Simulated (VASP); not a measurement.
# TlCl (Pm-3m) in VASP: further runs

TlCl is run at these levels: PBE; tasks: G0W0 quasiparticle levels.

All numbers are computed with VASP 6.6.1; they aren't measurements. Logs are shortened: lines on timing, memory, paths and dates and some standing lists are left out, and cuts for length are marked.

## Step 1: The cell of the first run

The structure is cubic, space group Pm-3m (No. 221). Conventional cell: a = 3.794 Å, b = 3.794 Å, c = 3.794 Å, α = 90.00°, β = 90.00°, γ = 90.00°. Tl (site symmetry m-3m) has 8 Cl at 3.29 Å and 6 Tl at 3.79 Å within 4.3 Å. Within 4.3 Å of Cl (site symmetry m-3m) lie 8 Tl at 3.29 Å and 6 Cl at 3.79 Å.

## Step 2: G0W0 quasiparticle levels, PBE

Contents of POSCAR:

```
TlCl
1.0
    3.7936346894      0.0000000000      0.0000000000
    0.0000000000      3.7936346894      0.0000000000
    0.0000000000      0.0000000000      3.7936346894
Tl Cl
1 1
Direct
    0.0000000000      0.0000000000      0.0000000000
    0.5000000000      0.5000000000      0.5000000000
```

Contents of INCAR.step1:

```
SYSTEM = TlCl
PREC = Accurate
ENCUT = 500
EDIFF = 1E-8
ISMEAR = 0
SIGMA = 0.01
LREAL = .FALSE.
LASPH = .TRUE.
NELM = 60
ALGO = Normal
LWAVE = .TRUE.
LCHARG = .FALSE.
GGA = PE
```

Contents of INCAR.step2:

```
SYSTEM = TlCl
PREC = Accurate
ENCUT = 500
EDIFF = 1E-8
ISMEAR = 0
SIGMA = 0.01
LREAL = .FALSE.
LASPH = .TRUE.
NELM = 1
ALGO = Exact
LWAVE = .TRUE.
LCHARG = .FALSE.
GGA = PE
NBANDS = 83
LOPTICS = .TRUE.
ISTART = 1
```

Contents of INCAR.step3:

```
SYSTEM = TlCl
PREC = Accurate
ENCUT = 500
EDIFF = 1E-8
ISMEAR = 0
SIGMA = 0.01
LREAL = .FALSE.
LASPH = .TRUE.
ALGO = EVGW0
LWAVE = .FALSE.
LCHARG = .FALSE.
GGA = PE
NELMGW = 1
NBANDS = 83
ENCUTGW = 150.0
NOMEGA = 96
PRECFOCK = Fast
ISTART = 1
NBANDSGW = 19
OMEGAMAX = 20
```

Contents of KPOINTS:

```
regular mesh
0
G
  4 4 4
  0 0 0
```

Potentials or basis: VASP PAW PBE potentials, release 64 (Tl_d_GW, Cl_GW).

Started as:

```bash
$ cat potpaw_PBE.64/Tl_d_GW/POTCAR potpaw_PBE.64/Cl_GW/POTCAR > POTCAR
$ cp INCAR.step1 INCAR
$ mpirun -np 1 vasp_std > vasp.out
$ cp INCAR.step2 INCAR
$ mpirun -np 1 vasp_std > vasp.out
$ cp INCAR.step3 INCAR
$ mpirun -np 1 vasp_std > vasp.out
```

OUTCAR:

```text
SYSTEM = TlCl
   PREC = Accurate
   ENCUT = 500
   EDIFF = 1E-8
   ISMEAR = 0
   LREAL = .FALSE.
   LASPH = .TRUE.
   GGA = PE
   NELMGW = 1
   ENCUTGW = 150.0
   PRECFOCK = Fast
   ISTART = 1

 ion  position               nearest neighbor table
   1  0.000  0.000  0.000-
   2  0.500  0.500  0.500-

  LATTYP: Found a simple cubic cell.
 ALAT       =     3.7936346894

  Lattice vectors:

 A1 = (   3.7936346894,   0.0000000000,   0.0000000000)
 A2 = (   0.0000000000,   3.7936346894,   0.0000000000)
 A3 = (   0.0000000000,   0.0000000000,   3.7936346894)

Analysis of symmetry for initial positions (statically):
=====================================================================
 Subroutine PRICEL returns:
 Original cell was already a primitive cell.

 Routine SETGRP: Setting up the symmetry group for a
 simple cubic supercell.

 Subroutine GETGRP returns: Found 48 space group operations
 (whereof 48 operations were pure point group operations)
 out of a pool of 48 trial point group operations.

The static configuration has the point symmetry O_h .

Analysis of symmetry for dynamics (positions and initial velocities):
=====================================================================
 Subroutine PRICEL returns:
 Original cell was already a primitive cell.

 Routine SETGRP: Setting up the symmetry group for a
 simple cubic supercell.

 Subroutine GETGRP returns: Found 48 space group operations
 (whereof 48 operations were pure point group operations)
 out of a pool of 48 trial point group operations.

The dynamic configuration has the point symmetry O_h .

 Subroutine INISYM returns: Found 48 space group operations
 (whereof 48 operations are pure point group operations),
 and found     1 'primitive' translations

----------------------------------------------------------------------------------------

                                     Primitive cell

  volume of cell :      54.5967

  direct lattice vectors                    reciprocal lattice vectors
     3.793634689  0.000000000  0.000000000     0.263599445  0.000000000  0.000000000
     0.000000000  3.793634689  0.000000000     0.000000000  0.263599445  0.000000000
     0.000000000  0.000000000  3.793634689     0.000000000  0.000000000  0.263599445

  length of vectors
     3.793634689  3.793634689  3.793634689     0.263599445  0.263599445  0.263599445

  position of ions in fractional coordinates (direct lattice)
     0.000000000  0.000000000  0.000000000
     0.500000000  0.500000000  0.500000000

  ion indices of the primitive-cell ions
   primitive index   ion index
                 1           1
                 2           2

----------------------------------------------------------------------------------------

 KPOINTS: regular mesh

Automatic generation of k-mesh.
 Grid dimensions read from file:
 generate k-points for:    4    4    4

 Generating k-lattice:

  Cartesian coordinates                     Fractional coordinates (reciprocal lattice)
     0.065899861  0.000000000  0.000000000     0.250000000  0.000000000  0.000000000
     0.000000000  0.065899861  0.000000000     0.000000000  0.250000000  0.000000000
     0.000000000  0.000000000  0.065899861     0.000000000  0.000000000  0.250000000

  Length of vectors
     0.065899861  0.065899861  0.065899861

  Shift w.r.t. Gamma in fractional coordinates (k-lattice)
     0.000000000  0.000000000  0.000000000

 Subroutine IBZKPT returns following result:
 ===========================================

 Found     10 irreducible k-points:

 Following reciprocal coordinates:
            Coordinates               Weight
  0.000000  0.000000  0.000000      1.000000
  0.250000  0.000000  0.000000      6.000000
  0.500000  0.000000  0.000000      3.000000
  0.250000  0.250000  0.000000     12.000000
  0.500000  0.250000  0.000000     12.000000
  0.500000  0.500000  0.000000      3.000000
  0.250000  0.250000  0.250000      8.000000
  0.500000  0.250000  0.250000     12.000000
  0.500000  0.500000  0.250000      6.000000
  0.500000  0.500000  0.500000      1.000000
   k-points           NKPTS =     10   k-points in BZ     NKDIM =     64   number of bands    NBANDS=     83
   number of dos      NEDOS =    301   number of ions     NIONS =      2
   total plane-waves  NPLWV =  21952
   dimension x,y,z NGX =    28 NGY =   28 NGZ =   28
   dimension x,y,z NGXF=    56 NGYF=   56 NGZF=   56
   ions per type =               1   1
   NGX,Y,Z   is equivalent  to a cutoff of  12.27, 12.27, 12.27 a.u.
   NGXF,Y,Z  is equivalent  to a cutoff of  24.54, 24.54, 24.54 a.u.
 SYSTEM =  TlCl
   PREC   = accura    normal or accurate (medium, high low for compatibility)
   ISTART =      1    job   : 0-new  1-cont  2-samecut
   ICHARG =      0    charge: 1-file 2-atom 10-const
   ISPIN  =      1    spin polarized calculation?
   LNONCOLLINEAR =      F non collinear calculations
   LSORBIT =      F    spin-orbit coupling
   LASPH  =      T    aspherical Exc in radial PAW
   ENCUT  =  500.0 eV  36.75 Ry    6.06 a.u.   6.92  6.92  6.92*2*pi/ulx,y,z
   NELM   =     60;   NELMIN=  2; NELMDL=  0     # of ELM steps
   EDIFF  = 0.1E-07   stopping-criterion for ELM
   LREAL  =      F    real-space projection
   EDIFFG = 0.1E-06   stopping-criterion for IOM
   NSW    =      0    number of steps for IOM
   IBRION =     -1    ionic relax: 0-MD 1-quasi-New 2-CG
   NFREE  =      0    steps in history (QN), initial steepest desc. (CG)
   ISIF   =      0    stress and relaxation
   ISYM   =      3    0-nonsym 1-usesym 2-fastsym
   POTIM  = 0.5000    time-step for ionic-motion
   TEBEG  =    0.0;   TEEND  =   0.0 temperature during run
   PSTRESS=    0.0 pullay stress
   NELECT =      22.0000    total number of electrons
   NUPDOWN=      -1.0000    fix difference up-down
   EMIN   =  10.00;   EMAX   =-10.00  energy-range for DOS
   EFERMI =   0.00;   METHOD = LEGACY
   ISMEAR =     0;   SIGMA  =   0.01  broadening in eV -4-tet -1-fermi 0-gaus
   EFERMI_NEDOS =   21; number of points for ismear=-14 and -15
   IALGO  =     38    algorithm
   IMIX   =      4    mixing-type and parameters
     AMIX     =   0.40;   BMIX     =  1.00
     AMIX_MAG =   1.60;   BMIX_MAG =  1.00
  volume/ion in A,a.u.               =      27.30       184.22
  Fermi-wavevector in a.u.,A,eV,Ry     =   1.209187  2.285033 19.893537  1.462134
  Thomas-Fermi vector in A             =   2.344772
   LORBIT       =      0    0 simple, 1 ext, 2 COOP (PROOUT), +10 PAW based schemes
   GGA     = PE    functional components
   LHFCALC =     T    Hartree Fock is set to
   PRECFOCK=fast      Normal, Fast or Accurate (Low or Medium for compatibility)
   ENCUT4O =  -1.0   cutoff for four orbital integrals eV
   NKREDX  =     1    reduce k-point grid by
   NKREDY  =     1    reduce k-point grid by
   NKREDZ  =     1    reduce k-point grid by
   AEXX    =    1.0000 exact exchange contribution
   HFSCREEN=    0.0000 screening length (either q_TF or 0.3 A-1)
   HFSCREENC=   0.0000 screening length for correlation (either q_TF or 0.3 A-1)
   ENCUTFOCK=  -1.0 apply spherical cutoff to Coloumb kernel
   IVDW    =     0    specifies the selected vdW correction
   LEPSILON=     F    determine dielectric tensor
   LRPA    =     F    only Hartree local field effects (RPA)
   LRPAFORCE           =     F    calculate RPA forces
   ENCUTGW             = 150.0    cutoff for response function in eV
   ENCUTGWSOFT         = 120.0    soft cutoff for Coulomb kernel in GW response function in eV
   ENCUTLF             =  -1.0    cutoff for local field effects
   NELMGW              =     1    number of iterations in solving QP/BSE equation
   NELMHF              =     1    number of iterations in the inner HF iteration
   NKREDLFX            =     1    NKREDLFY  =   1   NKREDLFZ  =   1
 non-spin polarized calculation
 Gauss-broadening in eV      SIGMA  =   0.01
  energy-cutoff  :      500.00
  volume of cell :       54.60
 maximum number of plane-waves:      1406
 NGX is ok and might be reduce to    28
  NGX = 16; NGY = 16; NGZ = 16
   NGX = 13   NGY = 13   NGZ = 13
 maximum number of plane-waves:       251

 QP shifts <psi_nk| G(iteration)W_0 |psi_nk>: iteration 1
 for sc-GW calculations column KS-energies equals QP-energies in previous step
 and V_xc(KS)=  KS-energies - (<T + V_ion + V_H > + <T+V_H+V_ion>^1  + <V_x>^1)

 k-point   1 :       0.0000    0.0000    0.0000
  band No.  KS-energies  QP-energies   sigma(KS)   V_xc(KS)     V^pw_x(r,r')   Z            occupation Imag(sigma)

      1    -124.0113    -135.3169     -27.3067     -11.8243     -34.7104       0.7302       2.0000       0.1140
      2     -12.7722     -12.9745     -15.0857     -14.7699     -23.9413       0.6405       2.0000       1.1485
      3      -8.8065     -11.2381     -19.3665     -16.1411     -23.6302       0.7539       2.0000       0.0745
      4      -8.8065     -11.2381     -19.3665     -16.1411     -23.6302       0.7539       2.0000       0.0745
      5      -8.5381     -11.0107     -19.6879     -16.4525     -23.9737       0.7642       2.0000       0.0769
      6      -8.5381     -11.0107     -19.6879     -16.4525     -23.9737       0.7642       2.0000       0.0769
[... 11 lines left out ...]
     18      15.1265      16.1324      -9.9424     -11.2818      -4.9937       0.7510       0.0000      -0.3404
     19      15.1265      16.1324      -9.9424     -11.2818      -4.9937       0.7510       0.0000      -0.3404

 k-point   2 :       0.2500    0.0000    0.0000
  band No.  KS-energies  QP-energies   sigma(KS)   V_xc(KS)     V^pw_x(r,r')   Z            occupation Imag(sigma)

      1    -124.0114    -135.2791     -27.3067     -11.8249     -34.7104       0.7278       2.0000       0.1141
      2     -12.6378     -12.8321     -15.2568     -14.9429     -24.0848       0.6191       2.0000       1.0827
      3      -8.7983     -11.2341     -19.3840     -16.1563     -23.6466       0.7547       2.0000       0.0738
      4      -8.7125     -11.1519     -19.4352     -16.2188     -23.6968       0.7585       2.0000       0.0817
      5      -8.5840     -11.0462     -19.6187     -16.3889     -23.9177       0.7623       2.0000       0.0887
      6      -8.5840     -11.0462     -19.6187     -16.3889     -23.9177       0.7623       2.0000       0.0887
[... 11 lines left out ...]
     18      15.0847      16.1532      -9.8137     -11.2102      -4.9161       0.7651       0.0000      -0.3322
     19      15.2557      16.1148      -9.2246     -10.3117      -4.2311       0.7903       0.0000      -0.4919
[... 142 lines left out ...]
      1    -124.0114    -135.2669     -27.3066     -11.8251     -34.7103       0.7270       2.0000       0.1142
      2     -12.2739     -12.4723     -15.7178     -15.3939     -24.4239       0.6125       2.0000       0.9496
      3      -8.6752     -11.1239     -19.4661     -16.2484     -23.7846       0.7610       2.0000       0.1074
      4      -8.6752     -11.1239     -19.4661     -16.2484     -23.7846       0.7610       2.0000       0.1074
      5      -8.6475     -11.0545     -19.4680     -16.2941     -23.8183       0.7584       2.0000       0.1112
      6      -8.5806     -11.0351     -19.6098     -16.3898     -23.8565       0.7623       2.0000       0.0754
[... 11 lines left out ...]
     18      17.1882      18.5292     -10.2110     -11.9240      -4.9984       0.7829       0.0000      -0.6535
     19      17.4981      18.6814     -10.7154     -12.2605      -5.1125       0.7659       0.0000      -0.6323

 k-point  10 :       0.5000    0.5000    0.5000
  band No.  KS-energies  QP-energies   sigma(KS)   V_xc(KS)     V^pw_x(r,r')   Z            occupation Imag(sigma)

      1    -124.0113    -135.3302     -27.3066     -11.8245     -34.7103       0.7311       2.0000       0.1142
      2     -12.1623     -12.3328     -15.7962     -15.5167     -24.5137       0.6099       2.0000       0.9317
      3      -8.7437     -11.1871     -19.3458     -16.1400     -23.6900       0.7622       2.0000       0.1317
      4      -8.7437     -11.1871     -19.3458     -16.1400     -23.6900       0.7622       2.0000       0.1317
      5      -8.7437     -11.1871     -19.3458     -16.1400     -23.6900       0.7622       2.0000       0.1317
      6      -8.4595     -10.9267     -19.7635     -16.5438     -24.0051       0.7663       2.0000       0.0761
[... 11 lines left out ...]
     18      17.6973      18.9357     -10.8894     -12.5098      -5.2454       0.7643       0.0000      -0.6715
     19      17.6973      18.9357     -10.8894     -12.5098      -5.2454       0.7643       0.0000      -0.6715
```

Wall time 3.8 min (1 thread of AMD EPYC 9R45 (Zen 5), shared host); peak memory 0.64 GiB.

Results:

| Item | Value |
| --- | --- |
| Quasiparticle gap | 2.99 eV |
| Least direct quasiparticle gap | 2.99 eV |
| Band gap of the starting levels on the mesh | 1.99 eV |
| Least direct gap of the starting levels on the mesh | 1.99 eV |

Caveat: the k points lie up to 0.41 Å⁻¹ apart; bands, screening cutoff and mesh are small and nothing is extrapolated, so the quasiparticle values aren't converged; spin-orbit coupling is left out, which moves the levels of the heavy elements.

## Step 3: G0W0 quasiparticle levels, PBE

POSCAR is that of step 2.

Contents of INCAR.step1:

```
PREC = Accurate
ENCUT = 500
EDIFF = 1E-8
ISMEAR = 0
SIGMA = 0.01
LREAL = F
LASPH = T
NELM = 100
ALGO = Normal
LWAVE = T
LCHARG = F
GGA = PE
```

Contents of INCAR.step2:

```
PREC = Accurate
ENCUT = 500
EDIFF = 1E-8
ISMEAR = 0
SIGMA = 0.01
LREAL = F
LASPH = T
NELM = 1
ALGO = Exact
LWAVE = T
LCHARG = F
GGA = PE
NBANDS = 83
LOPTICS = T
ISTART = 1
```

Contents of INCAR.step3:

```
PREC = Accurate
ENCUT = 500
EDIFF = 1E-8
ISMEAR = 0
SIGMA = 0.01
LREAL = F
LASPH = T
ALGO = EVGW0
LWAVE = F
LCHARG = F
GGA = PE
NELMGW = 1
NBANDS = 83
ENCUTGW = 150.0
NOMEGA = 96
PRECFOCK = Fast
ISTART = 1
NBANDSGW = 19
OMEGAMAX = 20
```

Contents of KPOINTS:

```
regular mesh
0
Gamma
  4 4 4
```

Potentials or basis: VASP PAW PBE potentials, release 64 (Tl_d_GW, Cl_GW).

Started as:

```bash
$ cat potpaw_PBE.64/Tl_d_GW/POTCAR potpaw_PBE.64/Cl_GW/POTCAR > POTCAR
$ cp INCAR.step1 INCAR
$ mpirun -np 1 vasp_std > vasp.out
$ cp INCAR.step2 INCAR
$ mpirun -np 1 vasp_std > vasp.out
$ cp INCAR.step3 INCAR
$ mpirun -np 1 vasp_std > vasp.out
```

OUTCAR:

```text
PREC = Accurate
   ENCUT = 500
   EDIFF = 1E-8
   ISMEAR = 0
   LREAL = F
   LASPH = T
   GGA = PE
   NELMGW = 1
   ENCUTGW = 150.0
   PRECFOCK = Fast
   ISTART = 1

 ion  position               nearest neighbor table
   1  0.000  0.000  0.000-
   2  0.500  0.500  0.500-

  LATTYP: Found a simple cubic cell.
 ALAT       =     3.7936346894

  Lattice vectors:

 A1 = (   3.7936346894,   0.0000000000,   0.0000000000)
 A2 = (   0.0000000000,   3.7936346894,   0.0000000000)
 A3 = (   0.0000000000,   0.0000000000,   3.7936346894)

Analysis of symmetry for initial positions (statically):
=====================================================================
 Subroutine PRICEL returns:
 Original cell was already a primitive cell.

 Routine SETGRP: Setting up the symmetry group for a
 simple cubic supercell.

 Subroutine GETGRP returns: Found 48 space group operations
 (whereof 48 operations were pure point group operations)
[... 120 lines left out ...]
     AMIX     =   0.40;   BMIX     =  1.00
     AMIX_MAG =   1.60;   BMIX_MAG =  1.00
  volume/ion in A,a.u.               =      27.30       184.22
  Fermi-wavevector in a.u.,A,eV,Ry     =   1.209187  2.285033 19.893537  1.462134
  Thomas-Fermi vector in A             =   2.344772
   LORBIT       =      0    0 simple, 1 ext, 2 COOP (PROOUT), +10 PAW based schemes
   GGA     = PE    functional components
   LHFCALC =     T    Hartree Fock is set to
   PRECFOCK=fast      Normal, Fast or Accurate (Low or Medium for compatibility)
   ENCUT4O =  -1.0   cutoff for four orbital integrals eV
   NKREDX  =     1    reduce k-point grid by
   NKREDY  =     1    reduce k-point grid by
   NKREDZ  =     1    reduce k-point grid by
   AEXX    =    1.0000 exact exchange contribution
   HFSCREEN=    0.0000 screening length (either q_TF or 0.3 A-1)
   HFSCREENC=   0.0000 screening length for correlation (either q_TF or 0.3 A-1)
   ENCUTFOCK=  -1.0 apply spherical cutoff to Coloumb kernel
   IVDW    =     0    specifies the selected vdW correction
   LEPSILON=     F    determine dielectric tensor
   LRPA    =     F    only Hartree local field effects (RPA)
   LRPAFORCE           =     F    calculate RPA forces
   ENCUTGW             = 150.0    cutoff for response function in eV
   ENCUTGWSOFT         = 120.0    soft cutoff for Coulomb kernel in GW response function in eV
   ENCUTLF             =  -1.0    cutoff for local field effects
   NELMGW              =     1    number of iterations in solving QP/BSE equation
   NELMHF              =     1    number of iterations in the inner HF iteration
   NKREDLFX            =     1    NKREDLFY  =   1   NKREDLFZ  =   1
 non-spin polarized calculation
 Gauss-broadening in eV      SIGMA  =   0.01
  energy-cutoff  :      500.00
  volume of cell :       54.60
 maximum number of plane-waves:      1406
 NGX is ok and might be reduce to    28
  NGX = 16; NGY = 16; NGZ = 16
   NGX = 13   NGY = 13   NGZ = 13
 maximum number of plane-waves:       251

 QP shifts <psi_nk| G(iteration)W_0 |psi_nk>: iteration 1
 for sc-GW calculations column KS-energies equals QP-energies in previous step
 and V_xc(KS)=  KS-energies - (<T + V_ion + V_H > + <T+V_H+V_ion>^1  + <V_x>^1)

 k-point   1 :       0.0000    0.0000    0.0000
  band No.  KS-energies  QP-energies   sigma(KS)   V_xc(KS)     V^pw_x(r,r')   Z            occupation Imag(sigma)

      1    -124.0113    -135.3169     -27.3067     -11.8243     -34.7104       0.7302       2.0000       0.1140
      2     -12.7722     -12.9745     -15.0857     -14.7699     -23.9413       0.6405       2.0000       1.1485
      3      -8.8065     -11.2381     -19.3665     -16.1412     -23.6302       0.7539       2.0000       0.0744
      4      -8.8065     -11.2381     -19.3665     -16.1412     -23.6302       0.7539       2.0000       0.0744
      5      -8.5381     -11.0107     -19.6878     -16.4525     -23.9737       0.7642       2.0000       0.0769
      6      -8.5381     -11.0107     -19.6878     -16.4525     -23.9737       0.7642       2.0000       0.0769
[... 205 lines left out ...]
      5      -8.7437     -11.1870     -19.3457     -16.1400     -23.6900       0.7622       2.0000       0.1317
      6      -8.4595     -10.9267     -19.7635     -16.5438     -24.0051       0.7663       2.0000       0.0760
[... 11 lines left out ...]
     18      17.6973      18.9357     -10.8894     -12.5098      -5.2454       0.7643       0.0000      -0.6715
     19      17.6973      18.9357     -10.8894     -12.5098      -5.2454       0.7643       0.0000      -0.6715
```

Wall time 4.3 min (1 thread of Intel Xeon Platinum 8488C (Sapphire Rapids), shared host); peak memory 0.67 GiB.

Results:

```yaml
Quasiparticle_gap: 2.99 eV
Least_direct_quasiparticle_gap: 2.99 eV
Band_gap_of_the_starting_levels_on_the_mesh: 1.99 eV
Least_direct_gap_of_the_starting_levels_on_the_mesh: 1.99 eV
```

Caveat: the k points lie up to 0.41 Å⁻¹ apart; bands, screening cutoff and mesh are small and nothing is extrapolated, so the quasiparticle values aren't converged; spin-orbit coupling is left out, which moves the levels of the heavy elements.
